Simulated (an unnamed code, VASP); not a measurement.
**Two plane-wave programs on Si2Ni**

The input INCAR:

```
  PREC = Accurate
  ENCUT = 600
  EDIFF = 1E-6
  ISMEAR = 0
  SIGMA = 0.1
  LREAL = F
  LASPH = T
  NELM = 60
  ALGO = Normal
  ISIF = 3
  LWAVE = F
  LCHARG = F
  GGA = PE
  IBRION = 2
  NSW = 90
  EDIFFG = -0.04
```

KPOINTS

```
Automatic mesh
0
Gamma
  4 4 6
```

File POSCAR:

```
Si2Ni
1.0
    4.3153907135      0.0000000000      0.0000000000
    0.0000000000      5.2669010630      0.0000000000
    0.0000000000      0.0000000000      3.2879537219
Si Ni
4 2
Direct
    0.2004000000      0.3787000000      0.0000000000
    0.7996000000      0.6213000000      0.0000000000
    0.7004000000      0.1213000000      0.5000000000
    0.2996000000      0.8787000000      0.5000000000
    0.0000000000      0.0000000000      0.0000000000
    0.5000000000      0.5000000000      0.5000000000
```

Input for the unnamed code:

```yaml
crystal:
  lattice:
    - [4.3153907135, 0.0, 0.0]
    - [0.0, 5.266901063, 0.0]
    - [0.0, 0.0, 3.2879537219]
  atoms:
    - { symbol: Si, position: [0.2004, 0.3787, 0.0] }
    - { symbol: Si, position: [0.7996, 0.6213, 0.0] }
    - { symbol: Si, position: [0.7004, 0.1213, 0.5] }
    - { symbol: Si, position: [0.2996, 0.8787, 0.5] }
    - { symbol: Ni, position: [0.0, 0.0, 0.0] }
    - { symbol: Ni, position: [0.5, 0.5, 0.5] }
basis:
  ecutwfc: 420
kpoints:
  mp_grid: { grid: [4, 4, 6] }
hamiltonian:
  xc: pbe
scf:
  occupations: { method: gaussian, width: 0.1 }
  lower_state_search: "off"
output:
  forces: true
  stress: true
  eigenvalues: true
relax:
  adjacent_minimum: "off"
  f_tol: 0.04
  max_steps: 70
  cell: { stress_tol: 0.4 }
```

Alike in both runs: task relaxation of cell and atoms; functional PBE; k mesh 4 × 4 × 6; occupations gaussian, width 0.1 eV; no spin polarisation.

```csv
,VASP,unnamed code
version,VASP 6.6.1,unnamed code
potentials or method,"VASP PAW PBE potentials, release 64 (Si, Ni)","scalar-relativistic, plane waves, PAW"
plane-wave cutoff (eV),600,420
valence electrons in the cell,36,52
```

|  | VASP | unnamed code | unnamed code less VASP |
| --- | --- | --- | --- |
| gap on the k mesh at the Fermi level, each at its own relaxed structure (eV) | none | none | - |
| relaxed volume (Å³/atom) | 13.72 | 13.71 | -0.005 |
| relaxed length of the cell vector where the two differ most in proportion (Å) | 2.641 | 2.637 | -0.0036 |

A gap of «none» marks a metal or a gap that the smearing closes. VASP's potentials hold 36 valence electrons a cell and the unnamed code's 52, so a difference there can come from the potentials and not from the codes.

The k mesh is coarse, so the values compare programs but aren't converged.

How long it took:

- unnamed code: 99 s of wall time on 1 thread of an Arm Neoverse V1, started by `dft run input.yaml --threads 1 --pin off --max-ram 2560MiB --backend cpu --events-out ev --progress --plain --runs-dir out`.

Each time is that of a single run on a shared host, so it is rough. The unnamed code's time covers its whole relaxation, of 16 steps. The unnamed code was a development build. These times show the scale of the cost.
